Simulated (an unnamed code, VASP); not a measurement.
# One calculation of AlCuC4N4, two programs

```
Al Cu C N
1.0
     5.70554    0.00000    0.00000
     0.00000    5.70554    0.00000
     0.00000    0.00000    5.70554
Al Cu C N
1 1 4 4
Cartesian
  2.8528 2.8528 2.8528
  0.0000 0.0000 0.0000
  1.1097 1.1097 1.1097
  1.1097 4.5959 4.5959
  4.5959 1.1097 4.5959
  4.5959 4.5959 1.1097
  1.7879 1.7879 1.7879
  1.7879 3.9177 3.9177
  3.9177 1.7879 3.9177
  3.9177 3.9177 1.7879
```

Alike in both runs: functional PBE; k mesh 4 × 4 × 4; occupations gaussian, width 0.1 eV; collinear spin.

The unnamed code relaxed the structure, and its values are those at the end. VASP's run is a single point on that final structure, the one shown.

|  | VASP | unnamed code |
| --- | --- | --- |
| version | VASP 6.6.1 | unnamed code |
| potentials or method | VASP PAW PBE potentials, release 64 (Al, Cu_sv_GW, C, N) | scalar-relativistic, plane waves, PAW |
| plane-wave cutoff (eV) | 820 | 420 |
| valence electrons in the cell | 58 | 58 |

|  | VASP | unnamed code | unnamed code less VASP |
| --- | --- | --- | --- |
| gap on the k mesh at the Fermi level (eV) | 3.96 | 3.97 | +0.003 |
| least direct gap on the mesh (eV) | 4.07 | 4.07 | +0.005 |
| pressure (GPa) | 0.1 | -0.1 | -0.25 |
| rms of the force components (eV/Å) | 0.175 | 0.012 | -0.1627 |
| net moment per atom (μB) | 0.00 | 0.00 | 0.000 |

One of these differences is far larger than is usual between the two programs; its cause wasn't traced. The unnamed code's warnings: seeded moment not kept.

Noted on VASP's run: the standard files for N, O and F lose accuracy on very short bonds.

Cost of the runs:

|  | unnamed code | VASP |
| --- | --- | --- |
| wall time | 42 s | not given |
| run on | 1 thread | 1 core |
| processor | Intel Xeon 6975P-C (Granite Rapids) | AMD EPYC 9R45 (Zen 5) |
| launch command | `dft run input.yaml --threads 1 --pin off --max-ram 2560MiB --backend cpu --events-out ev --progress --plain --runs-dir out` | `mpirun -np 1 vasp_std > vasp.out` |

Each time is that of a single run on a shared host, so it is rough. The unnamed code's time covers its whole relaxation, of 5 steps. The unnamed code was a development build. These times show the scale of the cost.
